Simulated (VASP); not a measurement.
## Zr2O: single point with r2SCAN

The system is Zr2O.

```
Zr O
1.0
    -1.95986    1.95986    3.21437
     1.95986   -1.95986    3.21437
     1.95986    1.95986   -3.21437
Zr O
2 1
Cartesian
  0.0000 0.0000 3.8122
  0.0000 0.0000 2.6165
  0.0000 0.0000 0.0000
```

```json
{
 "Program": "VASP 6.6.1",
 "Task": "single point",
 "Functional": "r2SCAN",
 "Potentials or basis": "VASP PAW PBE potentials, release 64 (Zr_sv, O_h)",
 "Cutoff": "1480 eV",
 "k mesh": "6 × 6 × 6",
 "Occupations": "gaussian, width 0.1 eV",
 "Spin": "no spin polarisation"
}
```

```yaml
Pressure: 20.3 GPa
Largest_force: 24.433 eV/Å
Band_gap_on_the_k_mesh: zero (bands 15 and 16 overlap by 0.85 eV)
```

Forces on the atoms (eV/Å):
```
Zr    0.000   0.000  24.433
Zr    0.000   0.000 -24.433
O     0.000   0.000   0.000
```

Stress tensor (GPa, compression positive):
```
-20.61   0.00   0.00
  0.00 -20.61   0.00
  0.00   0.00 102.04
```

Levels at points of the mesh, in eV from the Fermi level:
```tsv
k point	band 12	band 13	band 14	band 15	band 16	band 17	band 18	band 19
(0.00, 0.00, 0.00)	-2.35	-2.26	-1.83	-0.93	1.07	1.07	2.10	5.54
(0.50, 0.00, 0.00)	-2.53	-1.08	-0.78	-0.01	1.06	1.31	1.70	6.93
(0.50, 0.50, 0.00)	-1.64	-1.21	-0.76	-0.53	-0.39	1.20	1.53	5.86
(0.50, 0.50, 0.50)	-2.68	-2.48	-1.92	-0.33	-0.14	-0.14	0.55	8.47
```

It took 9.4 min on 1 thread of Intel(R) Xeon(R) 6975P-C (Granite Rapids), with other jobs on the host, peak memory 0.51 GiB.

Caveat: atoms lie so close that the PAW spheres overlap strongly, which falsifies energies and pressures; the stress differs along the axes, from -21 to 102 GPa; the PAW data sets were made with another functional, which shifts forces and pressure a little.
